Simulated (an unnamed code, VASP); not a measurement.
## Cu: VASP beside the unnamed code

The input INCAR:

```
PREC = Accurate
ENCUT = 600
EDIFF = 1E-7
ISMEAR = -1
SIGMA = 0.05
LREAL = F
LASPH = T
NELM = 120
ALGO = Normal
ISIF = 3
LWAVE = F
LCHARG = F
GGA = RP
IVDW = 12
IBRION = 2
NSW = 60
EDIFFG = -0.01
GGA_COMPAT = F
NELMIN = 4
```

KPOINTS

```
regular mesh
0
Gamma
  13 13 13
```

Contents of POSCAR:

```
Cu
1.0
    0.0000000000      1.8075000000      1.8075000000
    1.8075000000      0.0000000000      1.8075000000
    1.8075000000      1.8075000000      0.0000000000
Cu
1
Direct
    0.0000000000      0.0000000000      0.0000000000
```

The input input.yaml:

```yaml
crystal:
  lattice:
    - [0.0, 1.8075, 1.8075]
    - [1.8075, 0.0, 1.8075]
    - [1.8075, 1.8075, 0.0]
  atoms:
    - { symbol: Cu, position: [0.0, 0.0, 0.0] }
hamiltonian:
  xc: rpbe
  pseudopotentials: { kind: paw }
  dispersion: d3bj
kpoints:
  mp_grid: { grid: [13, 13, 13] }
scf:
  occupations: { method: fermi_dirac, width: 0.05 }
output:
  forces: true
  stress: true
  eigenvalues: true
relax:
  f_tol: 0.01
  max_steps: 40
  cell: { stress_tol: 0.05 }
```

Alike in both runs: task relaxation of cell and atoms; functional RPBE; dispersion D3(BJ); k mesh 13 × 13 × 13; occupations fermi-dirac, width 0.05 eV; no spin polarisation.

|  | VASP | unnamed code |
| --- | --- | --- |
| version | VASP 6.6.1 | unnamed code |
| potentials or method | VASP PAW PBE potentials, release 64 (Cu) | unnamed-code PAW |
| plane-wave cutoff (eV) | 600 | 420 |
| valence electrons in the cell | 11 | 19 |

VASP gave:

- gap on the k mesh at the Fermi level, each at its own relaxed structure (eV): none
- relaxed volume (Å³/atom): 9.76
- relaxed cell length with the largest relative difference (Å): 2.399

Question: Estimate the unnamed code's values.

Answer: gap on the k mesh at the Fermi level, each at its own relaxed structure (eV): none; relaxed volume (Å³/atom): 9.74; relaxed cell length with the largest relative difference (Å): 2.397.

VASP's potentials were made for PBE, not for RPBE. A gap of «none» marks a metal or a gap that the smearing closes. VASP's potentials hold 11 valence electrons a cell and the unnamed code's 19, so a difference there can come from the potentials and not from the codes.

Noted on VASP's run: the volume moved by over 15 %. Noted on the unnamed code's run: the volume moved by over 15 %; the plane-wave basis is chosen anew once the cell has moved, so the energies of steps on either side of that aren't comparable.

Run times:

- unnamed code: 2.6 s of wall time on 2 threads of an Intel Xeon 6975P-C (Granite Rapids), started by `dft run input.yaml --threads 2 --pin off --max-ram 5632MiB --backend cpu --events-out ev --progress --plain --runs-dir out`.

Each time is that of a single run on a host shared with other jobs, which can slow it. The unnamed code's time covers its whole relaxation, of 8 steps. The unnamed code was a development build. These times show the scale of the cost.
